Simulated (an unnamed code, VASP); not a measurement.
# MgSe in VASP and in the unnamed code

POSCAR

```
MgSe
1.0
    0.0000000000      2.9735414851      2.9735414851
    2.9735414851      0.0000000000      2.9735414851
    2.9735414851      2.9735414851      0.0000000000
Mg Se
1 1
Direct
    0.0000000000      0.0000000000      0.0000000000
    0.2500000000      0.2500000000      0.2500000000
```

The input INCAR.step1:

```
SYSTEM = MgSe
PREC = Accurate
ENCUT = 660
ISMEAR = 0
SIGMA = 0.01
LREAL = .FALSE.
LASPH = .TRUE.
NELM = 120
NBANDS = 11
GGA = PE
ALGO = Normal
EDIFF = 1E-5
LWAVE = .TRUE.
LCHARG = .FALSE.
GGA_COMPAT = .FALSE.
```

Contents of INCAR.step2:

```
SYSTEM = MgSe
PREC = Accurate
ENCUT = 660
EDIFF = 1E-6
ISMEAR = 0
SIGMA = 0.01
LREAL = .FALSE.
LASPH = .TRUE.
NELM = 120
ALGO = Normal
ISIF = 2
LWAVE = .FALSE.
LCHARG = .FALSE.
METAGGA = R2SCAN
LMIXTAU = .TRUE.
NBANDS = 11
ISTART = 1
GGA_COMPAT = .FALSE.
```

File KPOINTS:

```
regular mesh
0
G
  8 8 8
  0 0 0
```

Input for the unnamed code:

```yaml
crystal:
  lattice:
    - [0.0, 2.9735414851, 2.9735414851]
    - [2.9735414851, 0.0, 2.9735414851]
    - [2.9735414851, 2.9735414851, 0.0]
  atoms:
    - { symbol: Mg, position: [0.0, 0.0, 0.0] }
    - { symbol: Se, position: [0.25, 0.25, 0.25] }
kpoints:
  mp_grid: { grid: [8, 8, 8] }
  band_path:
    path:
      - [0.0, 0.0, 0.0]
      - [-0.5, -0.5, 0.0]
      - [-0.375, -0.375, 0.25]
      - [-0.375, 0.0, 0.375]
      - [0.0, 0.0, 0.5]
      - [-0.5, -0.25, 0.25]
    npoints: 1
hamiltonian:
  xc: r2scan
scf:
  occupations: { method: fixed }
  n_extra_bands: 4
output:
  forces: true
  stress: true
  eigenvalues: true
```

Alike in both runs: task single point; functional r2SCAN; k mesh 8 × 8 × 8; no spin polarisation.

```csv
,VASP,unnamed code
version,VASP 6.6.1,unnamed code
potentials or method,"VASP PAW PBE potentials, release 64 (Mg, Se)","plane waves, PAW"
plane-wave cutoff (eV),660,500
occupations,"gaussian, width 0.01 eV",fixed
valence electrons in the cell,8,26
```

|  | VASP | unnamed code | unnamed code less VASP |
| --- | --- | --- | --- |
| gap on the k mesh at the Fermi level (eV) | 3.32 | 3.33 | +0.016 |
| pressure (GPa) | -0.2 | 0.0 | +0.21 |

VASP's potentials were made for PBE, not for r2SCAN. VASP's potentials hold 8 valence electrons a cell and the unnamed code's 26, so a difference there can come from the potentials and not from the codes.

How long it took:

|  | VASP | unnamed code |
| --- | --- | --- |
| wall time | not given | 2.6 s |
| run on | 1 core | 4 threads |
| processor | Intel Xeon Platinum 8375C (Ice Lake) | Arm Neoverse V1 |
| launch command | `mpirun -np 1 vasp_std > vasp.out` | `dft run input.yaml --threads 4 --pin off --max-ram 4608MiB --backend cpu --events-out ev --progress --plain --runs-dir out` |

Each run was timed once on a shared host, so it is rough. A time includes anything else that the run computed. The unnamed code was a development build.
